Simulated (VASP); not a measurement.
Input of a VASP 6.6.1 run:

INCAR

```
SYSTEM = MnO
ALGO     = Normal         ! electronic algorithm
EDIFF    = 1E-6           ! SCF threshold, eV
ENCUT    = 600            ! plane-wave cutoff, eV
GGA      = PE             ! functional
GGA_COMPAT= .FALSE.      
ISIF     = 2              ! what is computed and relaxed
ISMEAR   = 0              ! smearing method
LASPH    = .TRUE.         ! aspherical terms in the spheres
LCHARG   = .FALSE.        ! write CHGCAR
LREAL    = .FALSE.        ! projectors in reciprocal space
LWAVE    = .FALSE.        ! write WAVECAR
NBANDS   = 16             ! bands
NELM     = 120            ! most SCF steps
PREC     = Accurate       ! precision mode
SIGMA    = 0.05           ! smearing width, eV
```

The input KPOINTS:

```
k-points
0
G
  14 14 14
  0 0 0
```

The input POSCAR:

```
MnO
1.0
    0.0000000000      2.0511003835      2.0511003835
    2.0511003835      0.0000000000      2.0511003835
    2.0511003835      2.0511003835      0.0000000000
Mn O
1 1
Direct
    0.0000000000      0.0000000000      0.0000000000
    0.5000000000      0.5000000000      0.5000000000
```

Potentials or basis: VASP PAW PBE potentials, release 64 (Mn_pv, O).

Command:

```bash
$ cat potpaw_PBE.64/Mn_pv/POTCAR potpaw_PBE.64/O/POTCAR > POTCAR
$ mpirun -np 1 vasp_std > vasp.out
```

(1) Predict the band gap on the k mesh.

(2) Estimate the pressure.

Answers

(1) zero (an odd number of electrons rules out a gap without spin polarisation).

(2) 0.7 GPa.

Caveat: an odd number of electrons without spin polarisation forces a metal; a magnetic or distorted state may lie lower; the run has no spin polarisation; semilocal functionals often make such compounds metallic where correlation or magnetic order opens a gap, which also shifts bond lengths.

Timing: the PBE single point behind this (2 atoms in its input) took 37 s of wall time on one MPI rank of Intel Xeon 8481C. The host was shared with other jobs, which can slow a run.
